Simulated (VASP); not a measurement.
Input of a VASP 6.6.1 run:

Contents of INCAR:

```
SYSTEM = Pt
PREC = Accurate
ENCUT = 500
EDIFF = 1E-6
ISMEAR = -1
SIGMA = 0.05
LREAL = .False.
LASPH = .True.
NELM = 120
ALGO = Normal
ISIF = 2
LWAVE = .False.
LCHARG = .False.
GGA = PE
NBANDS = 11
GGA_COMPAT = .False.
```

KPOINTS

```
Automatic mesh
0
Gamma
  24 24 24
  0 0 0
```

The input POSCAR:

```
Pt
1.0
    0.0000000000      1.9516589184      1.9516589184
    1.9516589184      0.0000000000      1.9516589184
    1.9516589184      1.9516589184      0.0000000000
Pt
1
Direct
    0.0000000000      0.0000000000      0.0000000000
```

Potentials or basis: VASP PAW PBE potentials, release 64 (Pt).

Command:

```bash
$ cat potpaw_PBE.64/Pt/POTCAR > POTCAR
$ mpirun -np 1 vasp_std > vasp.out
```

(1) Predict the pressure.

(2) Estimate the band gap on the k mesh.

## Answers

(1) 14.0 GPa.

(2) zero (bands 5 and 6 overlap by 2.29 eV).

Caveat: the cell stands under pressure; spin-orbit coupling is left out, which moves the levels of the heavy elements.

Timing: the PBE single point behind this needed 92 s (wall time) on one MPI rank of Intel Xeon 8481C. The host was shared, so the time is rough.
